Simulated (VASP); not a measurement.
Input of a VASP 6.6.1 run:

The input INCAR:

```
SYSTEM = Ge2Sb2Te5
  PREC = Accurate
  ENCUT = 520
  EDIFF = 1E-6
  ISMEAR = 0
  SIGMA = 0.03
  LREAL = .FALSE.
  LASPH = .TRUE.
  NELM = 80
  ALGO = Normal
  ISIF = 2
  LWAVE = .FALSE.
  LCHARG = .FALSE.
  GGA = PE
  NBANDS = 44
```

KPOINTS

```
regular mesh
0
G
  12 12 2
  0 0 0
```

Contents of POSCAR:

```
Ge2Sb2Te5
1.0
    4.0234612735      0.0000000000      0.0000000000
   -2.0117306367      3.4844196740      0.0000000000
    0.0000000000      0.0000000000     18.1490291126
Ge Sb Te
2 2 5
Direct
    0.0000000000      0.0000000000      0.3313200918
    0.0000000000      0.0000000000      0.6686799082
    0.3333333333      0.6666666667      0.1120971408
    0.6666666667      0.3333333333      0.8879028592
    0.0000000000      0.0000000000      0.0000000000
    0.3333333333      0.6666666667      0.7914345914
    0.6666666667      0.3333333333      0.2085654086
    0.3333333333      0.6666666667      0.4096023866
    0.6666666667      0.3333333333      0.5903976134
```

Potentials or basis: VASP PAW PBE potentials, release 64 (Ge_d, Sb, Te).

Command:

```sh
$ cat potpaw_PBE.64/Ge_d/POTCAR potpaw_PBE.64/Sb/POTCAR potpaw_PBE.64/Te/POTCAR > POTCAR
$ mpirun -np 1 vasp_std > vasp.out
```

Problem. Predict the pressure.

Solution. 6.6 GPa.

Problem. Estimate the largest force.

Solution. 0.752 eV/Å.

Problem. What does it give for the band gap on the k mesh?

Solution. Zero (bands 34 and 35 overlap by 0.35 eV).

Forces on the atoms (eV/Å):
```
Ge   0.000  0.000 -0.532
Ge   0.000  0.000  0.532
Sb   0.000  0.000 -0.384
Sb   0.000  0.000  0.384
Te   0.000  0.000  0.000
Te   0.000  0.000 -0.752
Te   0.000  0.000  0.752
Te   0.000  0.000  0.626
Te   0.000  0.000 -0.626
```

Caveat: the cell stands under pressure; spin-orbit coupling is left out, which moves the levels of the heavy elements; this functional lacks dispersion, which binds layers or chains, so the pressure and a relaxed spacing across them are unreliable.

Cost: the PBE single point behind this (9 atoms in its input) took 10 min on one MPI rank of AMD EPYC 7R13 (Zen 3). The host was shared, so the time is rough.
